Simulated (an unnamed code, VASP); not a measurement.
**B3P2 in VASP and in the unnamed code**

```
B P
1.0
     5.98774    0.00000    0.00000
     0.00000    5.98774    0.00000
     0.00000    0.00000    3.19427
B P
6 4
Direct
  0.00000 0.00000 0.00000
  0.50000 0.50000 0.00000
  0.09566 0.59566 0.50000
  0.40434 0.09566 0.50000
  0.90434 0.40434 0.50000
  0.59566 0.90434 0.50000
  0.21973 0.71973 0.00000
  0.28027 0.21973 0.00000
  0.78027 0.28027 0.00000
  0.71973 0.78027 0.00000
```

Alike in both runs: functional PBE; k mesh 6 × 6 × 12; occupations gaussian, width 0.1 eV; no spin polarisation.

The unnamed code relaxed the structure, and its values are those at the end. VASP's run is a single point on that final structure, the one shown.

|  | VASP | unnamed code |
| --- | --- | --- |
| version | VASP 6.6.1 | unnamed code |
| potentials or method | VASP PAW PBE potentials, release 64 (B, P) | scalar-relativistic, plane waves, PAW |
| plane-wave cutoff (eV) | 520 | 420 |
| valence electrons in the cell | 38 | 38 |

```tsv
	VASP	unnamed code	unnamed code less VASP
gap on the k mesh at the Fermi level (eV)	none	none	-
pressure (GPa)	-0.1	0.0	+0.15
rms of the force components (eV/Å)	0.008	0.003	-0.0055
```

A gap of «none» marks a metal or a gap that the smearing closes.

Run times:

- unnamed code: 82 s of wall time on 1 thread of an Arm Neoverse V1, started by `dft run input.yaml --threads 1 --pin off --max-ram 2560MiB --backend cpu --events-out ev --progress --plain --runs-dir out`.

Each time is that of a single run on a host shared with other jobs, which can slow it. The unnamed code's time covers its whole relaxation, of 5 steps. The unnamed code was a development build. These times show the scale of the cost.
